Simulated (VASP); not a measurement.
# LaBe2 (I4_1/amd) in VASP: notebook

The runs below take LaBe2 through single point, with PBE.

All numbers are computed with VASP 6.6.1; they aren't measurements. Logs are shortened: lines on timing, memory, paths and dates and some standing lists are left out, and cuts for length are marked.

## 1. The cell of the first run

It takes space group I4_1/amd (No. 141, tetragonal). Conventional cell: a = 4.153 Å, b = 4.153 Å, c = 13.428 Å, α = 90.00°, β = 90.00°, γ = 90.00°. Within 4.2 Å of La (site symmetry -4m2) lie 12 Be at 3.04 to 3.15 Å and 8 La at 3.95 to 4.15 Å. Be (site symmetry 2mm) has 3 Be at 2.26 to 2.35 Å and 6 La at 3.04 to 3.15 Å within 3.2 Å.

The cell was generated, and may not be a known phase.

## 2. Single point, PBE

INCAR

```
PREC = Accurate ; ENCUT = 520
EDIFF = 1E-6 ; ISMEAR = 0
SIGMA = 0.2 ; LREAL = False
LASPH = True ; NELM = 100
ALGO = Normal ; ISIF = 2
LWAVE = False ; LCHARG = True
GGA = PE ; LELF = True
LVHAR = True ; NBANDS = 24
```

KPOINTS

```
Automatic mesh
0
Gamma
  6 6 6
```

POSCAR

```
LaBe2
1.0
   -2.0763397729      2.0763397729      6.7139854573
    2.0763397729     -2.0763397729      6.7139854573
    2.0763397729      2.0763397729     -6.7139854573
La Be
2 4
Direct
    0.7500000000      0.2500000000      0.5000000000
    0.0000000000      0.0000000000      0.0000000000
    0.1657603314      0.6657603314      0.5000000000
    0.5842396686      0.5842396686      0.0000000000
    0.3342396686      0.8342396686      0.5000000000
    0.4157603314      0.4157603314      0.0000000000
```

Potentials or basis: VASP PAW PBE potentials, release 64 (La, Be).

Command:

```console
cat potpaw_PBE.64/La/POTCAR potpaw_PBE.64/Be/POTCAR > POTCAR
mpirun -np 1 vasp_std > vasp.out
```

OUTCAR:

```text
PREC = Accurate
   ENCUT = 520
   EDIFF = 1E-6
   ISMEAR = 0
   LREAL = False
   LASPH = True
   NELM = 100
   ISIF = 2
   GGA = PE

 ion  position               nearest neighbor table
   1  0.750  0.250  0.500-
   2  0.000  0.000  0.000-
   3  0.166  0.666  0.500-   5 2.26   4 2.35   4 2.35
   4  0.584  0.584  0.000-   6 2.26   3 2.35   3 2.35
   5  0.334  0.834  0.500-   3 2.26   6 2.35   6 2.35
   6  0.416  0.416  0.000-   4 2.26   5 2.35   5 2.35

  LATTYP: Found a body centered tetragonal cell.
 ALAT       =     4.1526795458
 C/A-ratio  =     3.2335678124

  Lattice vectors:

 A1 = (  -2.0763397729,   2.0763397729,   6.7139854573)
 A2 = (   2.0763397729,  -2.0763397729,   6.7139854573)
 A3 = (   2.0763397729,   2.0763397729,  -6.7139854573)

Analysis of symmetry for initial positions (statically):
=====================================================================
 Subroutine PRICEL returns:
 Original cell was already a primitive cell.

 Routine SETGRP: Setting up the symmetry group for a
 body centered tetragonal supercell.

 Subroutine GETGRP returns: Found 16 space group operations
 (whereof  8 operations were pure point group operations)
 out of a pool of 16 trial point group operations.

The static configuration has the point symmetry D_2d.
 The point group associated with its full space group is D_4h.

Analysis of symmetry for dynamics (positions and initial velocities):
=====================================================================
 Subroutine PRICEL returns:
 Original cell was already a primitive cell.

 Routine SETGRP: Setting up the symmetry group for a
 body centered tetragonal supercell.

 Subroutine GETGRP returns: Found 16 space group operations
 (whereof  8 operations were pure point group operations)
 out of a pool of 16 trial point group operations.

The dynamic configuration has the point symmetry D_2d.
 The point group associated with its full space group is D_4h.

 Subroutine INISYM returns: Found 16 space group operations
 (whereof  8 operations are pure point group operations),
 and found     1 'primitive' translations

----------------------------------------------------------------------------------------

                                     Primitive cell

  volume of cell :     115.7810

  direct lattice vectors                    reciprocal lattice vectors
    -2.076339773  2.076339773  6.713985457     0.000000000  0.240808372  0.074471415
     2.076339773 -2.076339773  6.713985457     0.240808372  0.000000000  0.074471415
     2.076339773  2.076339773 -6.713985457     0.240808372  0.240808372  0.000000000

  length of vectors
     7.328026639  7.328026639  7.328026639     0.252060833  0.252060833  0.340554465

  position of ions in fractional coordinates (direct lattice)
     0.750000000  0.250000000  0.500000000
     0.000000000  0.000000000  0.000000000
     0.165760331  0.665760331  0.500000000
     0.584239669  0.584239669  0.000000000
     0.334239669  0.834239669  0.500000000
     0.415760331  0.415760331  0.000000000

  ion indices of the primitive-cell ions
   primitive index   ion index
                 1           1
                 2           2
                 3           3
                 4           4
                 5           5
                 6           6

----------------------------------------------------------------------------------------

 KPOINTS: Automatic mesh

Automatic generation of k-mesh.
 Grid dimensions read from file:
 generate k-points for:    6    6    6

 Generating k-lattice:

  Cartesian coordinates                     Fractional coordinates (reciprocal lattice)
     0.000000000  0.040134729  0.012411903     0.166666667 -0.000000000  0.000000000
     0.040134729  0.000000000  0.012411903    -0.000000000  0.166666667  0.000000000
     0.040134729  0.040134729  0.000000000     0.000000000  0.000000000  0.166666667

  Length of vectors
     0.042010139  0.042010139  0.056759078

  Shift w.r.t. Gamma in fractional coordinates (k-lattice)
     0.000000000  0.000000000  0.000000000

 Subroutine IBZKPT returns following result:
 ===========================================

 Found     30 irreducible k-points:

 Following reciprocal coordinates:
            Coordinates               Weight
  0.000000  0.000000  0.000000      1.000000
  0.166667  0.000000  0.000000      8.000000
  0.333333  0.000000 -0.000000      8.000000
  0.500000  0.000000  0.000000      4.000000
  0.166667  0.166667 -0.000000      8.000000
  0.333333  0.166667  0.000000     16.000000
[... 16 lines left out ...]
 -0.333333 -0.333333  0.166667      8.000000
 -0.166667 -0.333333  0.166667      8.000000
 [... further k-points ...]
   k-points           NKPTS =     30   k-points in BZ     NKDIM =     30   number of bands    NBANDS=     24
   number of dos      NEDOS =    301   number of ions     NIONS =      6
   total plane-waves  NPLWV = 175616
   dimension x,y,z NGX =    56 NGY =   56 NGZ =   56
   dimension x,y,z NGXF=   112 NGYF=  112 NGZF=  112
   ions per type =               2   4
   NGX,Y,Z   is equivalent  to a cutoff of  12.70, 12.70, 12.70 a.u.
   NGXF,Y,Z  is equivalent  to a cutoff of  25.41, 25.41, 25.41 a.u.
 SYSTEM =  unknown system
   PREC   = accura    normal or accurate (medium, high low for compatibility)
   ISTART =      0    job   : 0-new  1-cont  2-samecut
   ICHARG =      2    charge: 1-file 2-atom 10-const
   ISPIN  =      1    spin polarized calculation?
   LNONCOLLINEAR =      F non collinear calculations
   LSORBIT =      F    spin-orbit coupling
   LASPH  =      T    aspherical Exc in radial PAW
   ENCUT  =  520.0 eV  38.22 Ry    6.18 a.u.  13.63 13.63 13.63*2*pi/ulx,y,z
   NELM   =    100;   NELMIN=  2; NELMDL= -5     # of ELM steps
   EDIFF  = 0.1E-05   stopping-criterion for ELM
   LREAL  =      F    real-space projection
   EDIFFG = 0.1E-04   stopping-criterion for IOM
   NSW    =      0    number of steps for IOM
   IBRION =     -1    ionic relax: 0-MD 1-quasi-New 2-CG
   NFREE  =      0    steps in history (QN), initial steepest desc. (CG)
   ISIF   =      2    stress and relaxation
   ISYM   =      2    0-nonsym 1-usesym 2-fastsym
   POTIM  = 0.5000    time-step for ionic-motion
   TEBEG  =    0.0;   TEEND  =   0.0 temperature during run
   PSTRESS=    0.0 pullay stress
   NELECT =      30.0000    total number of electrons
   NUPDOWN=      -1.0000    fix difference up-down
   EMIN   =  10.00;   EMAX   =-10.00  energy-range for DOS
   EFERMI =   0.00;   METHOD = LEGACY
   ISMEAR =     0;   SIGMA  =   0.20  broadening in eV -4-tet -1-fermi 0-gaus
   EFERMI_NEDOS =   21; number of points for ismear=-14 and -15
   IALGO  =     38    algorithm
   IMIX   =      4    mixing-type and parameters
     AMIX     =   0.40;   BMIX     =  1.00
     AMIX_MAG =   1.60;   BMIX_MAG =  1.00
  volume/ion in A,a.u.               =      19.30       130.22
  Fermi-wavevector in a.u.,A,eV,Ry     =   1.043685  1.972279 14.820536  1.089279
  Thomas-Fermi vector in A             =   2.178405
   LORBIT       =      0    0 simple, 1 ext, 2 COOP (PROOUT), +10 PAW based schemes
   GGA     = PE    functional components
   LHFCALC =     F    Hartree Fock is set to
   AEXX    =    0.0000 exact exchange contribution
   IVDW    =     0    specifies the selected vdW correction
   LEPSILON=     F    determine dielectric tensor
   LRPA    =     F    only Hartree local field effects (RPA)
 non-spin polarized calculation
 Gauss-broadening in eV      SIGMA  =   0.20
  energy-cutoff  :      520.00
  volume of cell :      115.78
 maximum number of plane-waves:      3177
 NGX is ok and might be reduce to    56

 number of electron      29.9999999 magnetization

 Free energy of the ion-electron system (eV)
  ---------------------------------------------------
  ext. energy  EPLUGINS =         0.00000000
  ---------------------------------------------------
  free energy    TOTEN  =       -23.53130315 eV

  energy without entropy =      -23.40332690  energy(sigma->0) =      -23.46731502

 E-fermi :   6.1970     XC(G=0):  -9.6472

 val. band max:        6.1843583683   @ k =  -0.3333   0.3333   0.1667
 cond. band min:       6.2052847518   @ k =  -0.1667  -0.3333   0.1667
 fundamental gap:      0.0209263836
 Fermi energy:         6.1970064859

 k-point     1 :       0.0000    0.0000    0.0000
  band No.  band energies     occupation
      1     -25.9802      2.00000
      2     -25.9046      2.00000
      3     -10.1695      2.00000
      4      -9.5621      2.00000
      5      -9.5621      2.00000
      6      -9.5252      2.00000
[... 16 lines left out ...]
     23       8.3894      0.00000
     24       8.6604      0.00000

 k-point     2 :       0.1667    0.0000    0.0000
  band No.  band energies     occupation
      1     -25.9713      2.00000
      2     -25.9032      2.00000
      3     -10.1289      2.00000
      4      -9.6816      2.00000
      5      -9.6133      2.00000
      6      -9.5627      2.00000
[... 16 lines left out ...]
     23       8.5298      0.00000
     24       8.6344      0.00000

 k-point     3 :       0.3333    0.0000   -0.0000
  band No.  band energies     occupation
      1     -25.9518      2.00000
      2     -25.9021      2.00000
      3     -10.0560      2.00000
      4      -9.8952      2.00000
      5      -9.7460      2.00000
      6      -9.5549      2.00000
[... 16 lines left out ...]
     23       8.4576      0.00000
     24       8.7201      0.00000
[... 514 lines left out ...]
 k-point    23 :      -0.3333   -0.3333    0.1667
  band No.  band energies     occupation
      1     -25.9486      2.00000
      2     -25.9159      2.00000
      3      -9.9712      2.00000
      4      -9.7686      2.00000
      5      -9.6866      2.00000
      6      -9.5829      2.00000
[... 16 lines left out ...]
     23       8.5656      0.00000
     24       8.6671      0.00000

 k-point    24 :      -0.1667   -0.3333    0.1667
  band No.  band energies     occupation
      1     -25.9623      2.00000
      2     -25.9124      2.00000
      3     -10.0487      2.00000
      4      -9.7273      2.00000
      5      -9.5919      2.00000
      6      -9.5729      2.00000
[... 16 lines left out ...]
     23       8.5307      0.00000
     24       8.5908      0.00000

 [... further k-points ...]

------------------------ aborting loop because EDIFF is reached ----------------------------------------

  FORCE on cell =-STRESS in cart. coord.  units (eV):
  Direction    XX          YY          ZZ          XY          YZ          ZX
  --------------------------------------------------------------------------------------
  -------------------------------------------------------------------------------------
  Total       -0.1808405     -0.1808405      0.5262980      0.0000000      0.0000000      0.0000000
  in kB       -2.5024707     -2.5024707      7.2829124      0.0000000      0.0000000      0.0000000
  external PRESSURE =       0.7593237 kB  Pullay stress =       0.0000000 kB

 VOLUME and BASIS-vectors are now :
 -----------------------------------------------------------------------------
  energy-cutoff  :      520.00
  volume of cell :      115.78
      direct lattice vectors                 reciprocal lattice vectors
    -2.076339773  2.076339773  6.713985457     0.000000000  0.240808372  0.074471415
     2.076339773 -2.076339773  6.713985457     0.240808372  0.000000000  0.074471415
     2.076339773  2.076339773 -6.713985457     0.240808372  0.240808372  0.000000000

 POSITION                                       TOTAL-FORCE (eV/Angst)
 -----------------------------------------------------------------------------------
      0.00000      2.07634      3.35699        -0.000000     -0.000000      0.000000
      0.00000      0.00000      0.00000        -0.000000     -0.000000      0.000000
      2.07634      0.00000      2.22582         0.000000      0.000000     -0.077505
      0.00000      0.00000      7.84515        -0.000000     -0.000000      0.077505
      2.07634      0.00000      4.48816        -0.000000     -0.000000      0.077505
      0.00000      0.00000      5.58282         0.000000      0.000000     -0.077505
 -----------------------------------------------------------------------------------
    total drift:                               -0.000000     -0.000000      0.000000

  FREE ENERGIE OF THE ION-ELECTRON SYSTEM (eV)
  ---------------------------------------------------
  free  energy   TOTEN  =       -23.5313031477 eV

  energy  without entropy=      -23.4033269022  energy(sigma->0) =      -23.46731502
```

It took 2.5 min on 1 thread of Intel Xeon 6975P-C (Granite Rapids), shared host; peak memory 0.46 GiB.

Results:

```yaml
Free_energy: -23.5313 eV
Pressure: 0.1 GPa
Largest_force: 0.078 eV/Å
Band_gap_on_the_k_mesh: zero (bands 15 and 16 overlap by 1.01 eV)
```

Forces in eV/Å, atoms in the order of the input:
```
La   0.000  0.000  0.000
La   0.000  0.000  0.000
Be   0.000  0.000 -0.078
Be   0.000  0.000  0.078
Be   0.000  0.000  0.078
Be   0.000  0.000 -0.078
```

Stress tensor (GPa, compression positive):
```
-0.25  0.00  0.00
 0.00 -0.25  0.00
 0.00  0.00  0.73
```

Levels at points of the mesh, in eV from the Fermi level:
```tsv
k point	band 11	band 12	band 13	band 14	band 15	band 16	band 17	band 18	band 19	band 20
(0.00, 0.00, 0.00)	-2.77	-0.18	-0.09	-0.09	0.27	0.27	0.34	0.52	1.87	2.00
(0.50, 0.00, 0.00)	-3.18	-1.69	-1.03	-0.87	0.01	0.28	0.81	0.94	1.46	2.11
(0.50, 0.50, 0.00)	-2.20	-2.20	-1.05	-1.05	-0.26	-0.26	0.48	0.48	2.34	2.34
(0.50, 0.50, 0.50)	-1.07	-1.07	-0.33	-0.33	-0.31	-0.31	0.45	0.45	2.11	2.11
```

Caveat: spin-orbit coupling is left out, which moves the levels of the heavy elements.

## 3. Single point, PBE

This run uses another cell than the first one, of 19.35 Å³/atom.

INCAR

```
SYSTEM = LaBe2
  PREC = Accurate
  ENCUT = 520
  EDIFF = 1E-6
  ISMEAR = 0
  SIGMA = 0.1
  LREAL = .FALSE.
  LASPH = .TRUE.
  NELM = 100
  ALGO = Fast
  ISIF = 2
  LWAVE = .FALSE.
  LCHARG = .TRUE.
  GGA = PE
  LELF = .TRUE.
  LVHAR = .TRUE.
  NBANDS = 24
```

KPOINTS

```
regular mesh
0
G
  10 10 10
  0 0 0
```

POSCAR

```
LaBe2
1.0
   -2.0600908231      2.0600908231      6.8392726456
    2.0600908231     -2.0600908231      6.8392726456
    2.0600908231      2.0600908231     -6.8392726456
La Be
2 4
Direct
    0.7500000000      0.2500000000      0.5000000000
    0.0000000000      0.0000000000      0.0000000000
    0.1644902855      0.6644902855      0.5000000000
    0.5855097145      0.5855097145      0.0000000000
    0.3355097145      0.8355097145      0.5000000000
    0.4144902855      0.4144902855      0.0000000000
```

Potentials or basis: VASP PAW PBE potentials, release 64 (La, Be).

Command:

```console
cat potpaw_PBE.64/La/POTCAR potpaw_PBE.64/Be/POTCAR > POTCAR
mpirun -np 1 vasp_std > vasp.out
```

Wall time 35 min (1 thread of Intel Xeon 6975P-C (Granite Rapids), shared host); peak memory 0.64 GiB.

The run converged. Its results:

```
Free energy            : -23.5029 eV
Pressure               : 0.0 GPa
Band gap on the k mesh : zero (bands 15 and 16 overlap by 1.12 eV)
```

Levels at points of the mesh, in eV from the Fermi level:
| k point | band 11 | band 12 | band 13 | band 14 | band 15 | band 16 | band 17 | band 18 | band 19 | band 20 |
| --- | --- | --- | --- | --- | --- | --- | --- | --- | --- | --- |
| (0.00, 0.00, 0.00) | -2.83 | -0.16 | -0.03 | -0.03 | 0.22 | 0.32 | 0.32 | 0.45 | 1.88 | 2.01 |
| (0.50, 0.00, 0.00) | -3.18 | -1.63 | -0.98 | -0.77 | -0.09 | 0.38 | 0.76 | 0.92 | 1.48 | 2.10 |
| (0.50, 0.50, 0.00) | -2.22 | -2.22 | -1.09 | -1.09 | -0.24 | -0.24 | 0.46 | 0.46 | 2.34 | 2.34 |
| (0.50, 0.50, 0.50) | -1.14 | -1.14 | -0.30 | -0.30 | -0.28 | -0.28 | 0.53 | 0.53 | 2.15 | 2.15 |

Caveat: spin-orbit coupling is left out, which moves the levels of the heavy elements.

The gap in the log of VASP goes by the Fermi energy; the results here count the filled bands.